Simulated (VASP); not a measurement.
# Mg (P1) in VASP: notebook, part 2 of 2

VASP 6.6.1. The steps go on from the part before.

## (3) Single point, PBE

File INCAR:

```
PREC = Accurate ; ENCUT = 520
EDIFF = 1E-6 ; ISMEAR = -1
SIGMA = 0.1034 ; LREAL = Auto
LASPH = True ; NELM = 80
ALGO = Normal ; ISIF = 2
LWAVE = False ; LCHARG = False
GGA = PE ; NBANDS = 33
```

File KPOINTS:

```
Automatic mesh
0
Gamma
  2 2 2
  0.5 0.5 0.5
```

File POSCAR:

```
Mg
1.0
    0.0000000001      5.6317694926      5.2788948365
   -4.8772554489     -2.8158847463      5.2788948365
    4.8772554488     -2.8158847463      5.2788948365
Mg
18
Direct
    0.3384607057      0.6683320454      0.2428691961
    0.6386960296      0.6655283740      0.9065760313
    0.3465292750      0.3475196658      0.6508336947
    0.2940880138      0.9983582698      0.9295345218
    0.6344411140      0.3205457711      0.3496869554
    0.9878105345      0.6847633174      0.6215175015
    1.0279921318      0.3317838580      0.9653334091
    0.6585595748      1.0130294753      0.6180062865
    1.0223268959      0.9970017543      0.2601840835
    0.3851967338      0.7700857950      0.6525651923
    0.6581228758      0.7008814139      0.3338631147
    0.3919099745      0.3588555571     -0.0028769825
    0.4327515035      0.0316990628      0.2759487258
    0.7022515006      0.3826014225      0.6744424005
    0.0427078684      0.7147123856      0.0107465925
    0.0511581794      0.3990224699      0.3446404506
    0.7451434348      0.0335392127      0.0061943255
    0.0415665181      0.1087446444      0.5904395289
```

Potentials or basis: VASP PAW PBE potentials, release 64 (Mg).

Command:

```console
$ cat potpaw_PBE.64/Mg/POTCAR > POTCAR
$ mpirun -np 1 vasp_std > vasp.out
```

OUTCAR:

```text
PREC = Accurate
   ENCUT = 520
   EDIFF = 1E-6
   ISMEAR = -1
   LREAL = Auto
   LASPH = True
   NELM = 80
   ISIF = 2
   GGA = PE

 ion  position               nearest neighbor table
   1  0.338  0.668  0.243-  11 2.77  15 3.10  13 3.11   2 3.11   9 3.15   4 3.16  16 3.22   5 3.24
                            12 3.25  10 3.51   6 3.56   3 3.60
   2  0.639  0.666  0.907-  10 2.93  14 3.00   1 3.11   6 3.12   8 3.13  12 3.21   4 3.31  17 3.38
                            11 3.40  15 3.48   7 3.58
   3  0.347  0.348  0.651-  12 2.79  14 2.86   5 2.88   7 3.09   4 3.13   8 3.17  10 3.34   6 3.41
                            18 3.42  16 3.52   1 3.60
   4  0.294  0.998  0.930-  10 2.93   9 2.96   7 2.97  15 3.10   3 3.13  13 3.15   1 3.16  12 3.19
                             2 3.31   8 3.32  18 3.44
   5  0.634  0.321  0.350-  14 2.81   8 2.82   3 2.88  11 2.95  13 3.16   1 3.24  16 3.38  12 3.54
                             9 3.54  17 3.66
   6  0.988  0.685  0.622-   2 3.12  15 3.18   8 3.21  16 3.27   9 3.30  10 3.33  18 3.34   3 3.41
                             7 3.41  14 3.43   1 3.56
   7  0.028  0.332  0.965-  12 2.92   4 2.97  15 3.07   9 3.08   3 3.09  16 3.12  17 3.41   6 3.41
                             2 3.58  14 3.61  18 3.63
   8  0.659  0.013  0.618-   5 2.82  10 3.03  14 3.06   2 3.13  18 3.15   3 3.17   6 3.21  17 3.24
                             4 3.32  13 3.41   9 3.52  11 3.57
   9  0.022  0.997  0.260-  18 2.89   4 2.96   7 3.08  17 3.12  15 3.15   1 3.15  13 3.26   6 3.30
[... 5 lines left out ...]
  12  0.392  0.359  0.997-   3 2.79   7 2.92  13 2.98  14 3.09   4 3.19   2 3.21   1 3.25  17 3.32
                            16 3.37  15 3.44   5 3.54
  13  0.433  0.032  0.276-  11 2.79  17 2.85  12 2.98   1 3.11   4 3.15   5 3.16  10 3.19   9 3.26
                             8 3.41  18 3.50
  14  0.702  0.383  0.674-   5 2.81   3 2.86   2 3.00  18 3.06   8 3.06  12 3.09  11 3.24  16 3.32
                            17 3.34   6 3.43  10 3.46   7 3.61
  15  0.043  0.715  0.011-  17 3.01   7 3.07   1 3.10   4 3.10   9 3.15  16 3.17   6 3.18  12 3.44
                            10 3.44  11 3.48   2 3.48
  16  0.051  0.399  0.345-  18 2.63   7 3.12  15 3.17   1 3.22   6 3.27  14 3.32   9 3.36  12 3.37
                             5 3.38  11 3.44   3 3.52
  17  0.745  0.034  0.006-  13 2.85  15 3.01   9 3.12   8 3.24  11 3.29  12 3.32  14 3.34   2 3.38
                             7 3.41  18 3.56   5 3.66
  18  0.042  0.109  0.590-  16 2.63   9 2.89  14 3.06   8 3.15   6 3.34  10 3.36   3 3.42   4 3.44
                            13 3.50  17 3.56   7 3.63

[... 180 lines left out ...]
  volume of cell :      435.00
 maximum number of plane-waves:     11722
 NGX is ok and might be reduce to    60

 number of electron      36.0000000 magnetization

 Free energy of the ion-electron system (eV)
  ---------------------------------------------------
  ext. energy  EPLUGINS =         0.00000000
  ---------------------------------------------------
  free energy    TOTEN  =       -24.92484676 eV

  energy without entropy =      -24.52239633  energy(sigma->0) =      -24.72362154

 E-fermi :   2.3238     XC(G=0):  -8.3050

 val. band max:        2.2753431171   @ k =   0.2500   0.2500   0.2500
 cond. band min:       2.3837150011   @ k =  -0.2500   0.2500   0.2500
 fundamental gap:      0.1083718840
 Fermi energy:         2.3238321502

 k-point     1 :       0.2500    0.2500    0.2500
  band No.  band energies     occupation
      1      -4.0751      2.00000
      2      -2.4468      2.00000
      3      -2.3286      2.00000
      4      -2.1386      2.00000
      5      -1.5923      2.00000
      6      -1.4437      2.00000
[... 121 lines left out ...]
     29       5.0015      0.00000
     30       5.1252      0.00000
 [bands above 30 left out]

------------------------ aborting loop because EDIFF is reached ----------------------------------------

  FORCE on cell =-STRESS in cart. coord.  units (eV):
  Direction    XX          YY          ZZ          XY          YZ          ZX
  --------------------------------------------------------------------------------------
  -------------------------------------------------------------------------------------
  Total        4.8862483      1.1836487     -1.8986969     -0.6997479     -0.3856844      0.9526909
  in kB       17.9970564      4.3596215     -6.9932906     -2.5773154     -1.4205549      3.5089564
  external PRESSURE =       5.1211291 kB  Pullay stress =       0.0000000 kB

 VOLUME and BASIS-vectors are now :
 -----------------------------------------------------------------------------
  energy-cutoff  :      520.00
  volume of cell :      435.00
      direct lattice vectors                 reciprocal lattice vectors
     0.000000000  5.631769493  5.278894837     0.000000000  0.118376057  0.063144530
    -4.877255449 -2.815884746  5.278894837    -0.102516673 -0.059188029  0.063144530
     4.877255449 -2.815884746  5.278894837     0.102516673 -0.059188029  0.063144530

 POSITION                                       TOTAL-FORCE (eV/Angst)
 -----------------------------------------------------------------------------------
     -2.07509     -0.65970      6.59683         0.321215     -0.401588     -0.393787
      1.17565     -0.82988     11.67058         0.378647      0.020840      0.599992
      1.47934     -0.85968      7.09949        -0.541253     -0.436871     -0.989527
     -0.33567     -3.77249     11.72960        -0.061459      0.268527      0.169471
      0.14213      1.68573      6.88724        -1.035266      0.789546     -0.775407
     -0.30847      1.88479     12.11027        -0.058459      0.144372     -0.125698
[... 10 lines left out ...]
     -0.13337      4.08459      4.14328        -0.515386      0.122750      0.047455
      2.34935     -1.73473      3.91034         1.547952     -0.011674      0.367452
 -----------------------------------------------------------------------------------
    total drift:                                0.001181      0.002642      0.000054

  FREE ENERGIE OF THE ION-ELECTRON SYSTEM (eV)
  ---------------------------------------------------
  free  energy   TOTEN  =       -24.9248467601 eV

  energy  without entropy=      -24.5223963278  energy(sigma->0) =      -24.72362154
```

OSZICAR:

```text
N       E                     dE             d eps       ncg     rms          rms(c)
DAV:   1     0.329032430454E+02    0.32903E+02   -0.10398E+04   264   0.793E+02
DAV:   2    -0.223849212610E+02   -0.55288E+02   -0.52251E+02   301   0.856E+01
DAV:   3    -0.251691809568E+02   -0.27843E+01   -0.26973E+01   359   0.153E+01
DAV:   4    -0.252051244270E+02   -0.35943E-01   -0.35888E-01   320   0.195E+00
DAV:   5    -0.252055544295E+02   -0.43000E-03   -0.42982E-03   344   0.252E-01    0.311E+00
DAV:   6    -0.250061541344E+02    0.19940E+00   -0.22430E-01   310   0.135E+00    0.191E+00
DAV:   7    -0.249351324932E+02    0.71022E-01   -0.13982E-01   344   0.117E+00    0.582E-01
DAV:   8    -0.249253856053E+02    0.97469E-02   -0.23097E-02   295   0.533E-01    0.101E-01
DAV:   9    -0.249248639768E+02    0.52163E-03   -0.13182E-03   312   0.142E-01    0.318E-02
DAV:  10    -0.249248455315E+02    0.18445E-04   -0.21232E-04   326   0.444E-02    0.740E-03
DAV:  11    -0.249248447805E+02    0.75097E-06   -0.19017E-05   312   0.156E-02    0.311E-03
DAV:  12    -0.249248458318E+02   -0.10513E-05   -0.27643E-06   278   0.488E-03    0.121E-03
DAV:  13    -0.249248467601E+02   -0.92826E-06   -0.41392E-07   165   0.235E-03
   1 F= -.24924847E+02 E0= -.24723622E+02  d E =-.402450E+00
```

stdout:

```text
POSCAR found type information on POSCAR Mg
 POSCAR found :  1 types and      18 ions
 scaLAPACK will be used
 LDA part: xc-table for (Slater+PW92), standard interpolation
 POSCAR, INCAR and KPOINTS ok, starting setup
 FFT: planning ... GRIDC
 FFT: planning ... GRID_SOFT
 FFT: planning ... GRID
 WAVECAR not read
 entering main loop
```

It took 3.6 min on 1 thread of Intel Xeon 8259CL, shared host; peak memory 0.47 GiB.

Results:

| Quantity | Value |
| --- | --- |
| Free energy | -24.9248 eV |
| Pressure | 0.5 GPa |
| Largest force | 1.591 eV/Å |
| Band gap on the k mesh | zero (filled and empty bands touch) |

Forces on the atoms (eV/Å):
```
Mg   0.321 -0.402 -0.394
Mg   0.379  0.021  0.600
Mg  -0.541 -0.437 -0.990
Mg  -0.061  0.269  0.169
Mg  -1.035  0.790 -0.775
Mg  -0.058  0.144 -0.126
Mg  -0.327 -0.586 -0.618
Mg   0.387  0.231 -0.163
Mg   0.260 -0.333 -0.206
Mg   0.170 -0.215 -0.691
Mg   0.091  1.145  0.857
Mg   0.167 -0.137  0.814
Mg   0.101 -1.033  0.208
Mg   0.071  0.279  0.871
Mg   0.018  0.173 -0.173
Mg  -0.972 -0.020  0.202
Mg  -0.515  0.123  0.047
Mg   1.548 -0.012  0.367
```

Stress tensor (GPa, compression positive):
```
 1.80 -0.26  0.35
-0.26  0.44 -0.14
 0.35 -0.14 -0.70
```

Caveat: the k points lie up to 0.42 Å⁻¹ apart; the atoms stand as in a frame of molecular dynamics; forces of over 1 eV/Å act on the atoms, so gaps and moduli don't describe the material at rest.

## (4) Single point, PBE

File INCAR:

```
ALGO = Normal ; EDIFF = 1E-7
ENCUT = 520 ; GGA = PE
ISIF = 2 ; ISMEAR = -1
LASPH = T ; LCHARG = F
LREAL = Auto ; LWAVE = F
NBANDS = 33 ; NELM = 100
PREC = Accurate ; SIGMA = 0.1034
```

KPOINTS is that of step 3.

File POSCAR:

```
Mg
1.0
    0.0000000001      5.6317694926      5.2788948365
   -4.8772554489     -2.8158847463      5.2788948365
    4.8772554488     -2.8158847463      5.2788948365
Mg
18
Direct
    0.3020950735      0.6721667042      0.2930733762
    0.6508044754      0.6707826578      0.9313158641
    0.3978841648      0.3440620159      0.6566855838
    0.3400388275      0.9859490896      0.9420805651
    0.6118763964      0.3499482221      0.3182459662
    0.9861559573      0.7062985900      0.6804506512
    1.0862159294      0.3184917035      0.9189480525
    0.6492853070      0.9945252804      0.5981060195
    1.0065488436      1.0015312848      0.2430370786
    0.3720514514      0.7277525167      0.6581291387
    0.7369383326      0.7231774556      0.2854628387
    0.4445736256      0.3614759892      0.0101312590
    0.3966880811      0.0541634328      0.3030663276
    0.7633915363      0.4407221120      0.6713468992
    0.1145599849      0.7199405205     -0.0091754828
    0.0286812453      0.4672662087      0.3225626951
    0.7746679919      0.0480994796     -0.0009496224
    0.0914221643      0.0718327830      0.5936531032
```

Potentials or basis: VASP PAW PBE potentials, release 64 (Mg).

Command:

```console
$ cat potpaw_PBE.64/Mg/POTCAR > POTCAR
$ mpirun -np 1 vasp_std > vasp.out
```

OUTCAR:

```text
EDIFF = 1E-7
   ENCUT = 520
   GGA = PE
   ISIF = 2
   ISMEAR = -1
   LASPH = T
   LREAL = Auto
   NELM = 100
   PREC = Accurate

 ion  position               nearest neighbor table
   1  0.302  0.672  0.293-  16 2.83  15 2.91   9 3.07   5 3.09  10 3.10  13 3.20   4 3.26  12 3.44
                            11 3.45   2 3.47   3 3.47   6 3.48
   2  0.651  0.671  0.931-  14 2.84   6 2.93  12 3.03   4 3.05  11 3.06   8 3.20  10 3.22  17 3.41
                             1 3.47   5 3.48
   3  0.398  0.344  0.657-   5 2.79   7 2.83  12 2.86  10 2.93   8 3.05  14 3.09   4 3.22   1 3.47
                            18 3.62
   4  0.340  0.986  0.942-  15 2.87   7 2.90   2 3.05  13 3.07   9 3.10  10 3.19   8 3.19   3 3.22
[... 373 lines left out ...]
  external PRESSURE =       7.5659759 kB  Pullay stress =       0.0000000 kB

 VOLUME and BASIS-vectors are now :
 -----------------------------------------------------------------------------
  energy-cutoff  :      520.00
  volume of cell :      435.00
      direct lattice vectors                 reciprocal lattice vectors
     0.000000000  5.631769493  5.278894837     0.000000000  0.118376057  0.063144530
    -4.877255449 -2.815884746  5.278894837    -0.102516673 -0.059188029  0.063144530
     4.877255449 -2.815884746  5.278894837     0.102516673 -0.059188029  0.063144530

 POSITION                                       TOTAL-FORCE (eV/Angst)
 -----------------------------------------------------------------------------------
     -1.84893     -1.01668      6.69013        -0.001912      0.462749      0.619122
      1.27069     -0.84614     11.89284         0.296877     -0.308963      0.441963
      1.52474     -0.57720      7.38323        -0.151931     -0.040744     -0.688732
     -0.21396     -3.51409     11.97289        -0.272894      0.305923      0.317592
     -0.15462      1.56439      6.75736        -0.264724      0.842120      0.343055
     -0.12607      1.64888     12.52632        -0.547391      0.364713     -0.673637
[... 10 lines left out ...]
      4.63803      1.41410      9.61718        -0.724498     -0.194214     -0.640105
      2.54505     -1.35906      3.99564         0.140396     -0.663656      0.413765
 -----------------------------------------------------------------------------------
    total drift:                               -0.002557      0.002883      0.001324

  FREE ENERGIE OF THE ION-ELECTRON SYSTEM (eV)
  ---------------------------------------------------
  free  energy   TOTEN  =       -24.5980916175 eV

  energy  without entropy=      -24.1995576967  energy(sigma->0) =      -24.39882466
```

stdout:

```text
POSCAR found type information on POSCAR Mg
 POSCAR found :  1 types and      18 ions
 scaLAPACK will be used
 LDA part: xc-table for (Slater+PW92), standard interpolation
 POSCAR, INCAR and KPOINTS ok, starting setup
 FFT: planning ... GRIDC
 FFT: planning ... GRID_SOFT
 FFT: planning ... GRID
 WAVECAR not read
 entering main loop
```

Wall time 4.1 min (1 thread of Intel Xeon 8259CL, shared host); peak memory 0.47 GiB.

Results:

```yaml
Free_energy: -24.5981 eV
Pressure: 0.8 GPa
Largest_force: 1.381 eV/Å
Band_gap_on_the_k_mesh: zero (filled and empty bands overlap)
```

Forces on the atoms (eV/Å):
```
Mg  -0.002  0.463  0.619
Mg   0.297 -0.309  0.442
Mg  -0.152 -0.041 -0.689
Mg  -0.273  0.306  0.318
Mg  -0.265  0.842  0.343
Mg  -0.547  0.365 -0.674
Mg  -0.009 -1.070 -0.212
Mg  -0.021  0.309  0.199
Mg   0.381 -0.245  0.656
Mg  -0.220  0.490  0.356
Mg  -0.029 -0.883  0.081
Mg  -0.184 -0.289 -0.019
Mg   0.068  0.170  0.120
Mg   0.235  0.318 -0.651
Mg   0.249 -0.353 -0.241
Mg   1.056  0.784 -0.422
Mg  -0.724 -0.194 -0.640
Mg   0.140 -0.664  0.414
```

Stress tensor (GPa, compression positive):
```
 1.34 -0.45  0.31
-0.45  0.89  0.07
 0.31  0.07  0.04
```

Caveat: the k points lie up to 0.42 Å⁻¹ apart; the atoms stand as in a frame of molecular dynamics; forces of over 1 eV/Å act on the atoms, so gaps and moduli don't describe the material at rest.

## (5) The runs side by side

| cell | gap on the mesh (eV) | pressure (GPa) | largest force (eV/Å) |
| --- | --- | --- | --- |
| as given, atomic positions A | none | 0.3 | 1.29 |
| as given, atomic positions B | none | 0.5 | 1.59 |
| as given, atomic positions C | none | 0.8 | 1.38 |

Alike in all rows: task single point; level PBE; potentials or basis VASP PAW PBE potentials, release 64 (Mg); no spin polarisation; k mesh 2 × 2 × 2, shifted; cutoff (eV) 520; smearing fermi-dirac 0.1034 eV.

Caveats: all runs use coarse meshes; the atoms stand as in a frame of molecular dynamics; forces of over 1 eV/Å act on the atoms, so gaps and moduli don't describe the material at rest.

Total energies depend on the potentials used, so only differences within one code and one set of settings carry meaning.

The gap in the log of VASP goes by the Fermi energy; the results here count the filled bands.